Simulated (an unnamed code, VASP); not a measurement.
## C: VASP beside the unnamed code

```
C
1.0
     0.00000    1.78011    1.78011
     1.78011    0.00000    1.78011
     1.78011    1.78011    0.00000
C
2
Direct
  0.87500 0.87500 0.87500
  0.12500 0.12500 0.12500
```

Alike in both runs: functional r2SCAN; k mesh 20 × 20 × 20; occupations fermi-dirac, width 0.08 eV; no spin polarisation.

The unnamed code relaxed the structure, and its values are those at the end. VASP's run is a single point on that final structure, the one shown.

|  | VASP | unnamed code |
| --- | --- | --- |
| version | VASP 6.6.1 | unnamed code |
| potentials or method | VASP PAW PBE potentials, release 64 (C_h) | PAW with the unnamed code's default frozen-core files, scalar-relativistic |
| plane-wave cutoff (eV) | 1430 | 500 |
| valence electrons in the cell | 8 | 8 |

The unnamed code gave:

- gap on the k mesh at the Fermi level (eV): 4.37
- pressure (GPa): 0.0

Task: What did VASP give for the same quantities?

Result: gap on the k mesh at the Fermi level (eV): 4.37; pressure (GPa): -0.6.

VASP's potentials were made for PBE, not for r2SCAN.

Run times:

|  | VASP | unnamed code |
| --- | --- | --- |
| wall time | not given | 11 s |
| run on | 1 core | 1 thread |
| processor | AMD EPYC 7R43 (Zen 3) | Arm Neoverse V2 |
| launch command | `mpirun -np 1 vasp_std > vasp.out` | `dft run input.yaml --threads 1 --pin off --max-ram 2048MiB --backend cpu --events-out ev --progress --plain --runs-dir out` |

Each time is that of a single run on a shared host, so it is rough. The unnamed code's time covers its whole relaxation, of 4 steps. The unnamed code was a development build. These times show the scale of the cost.
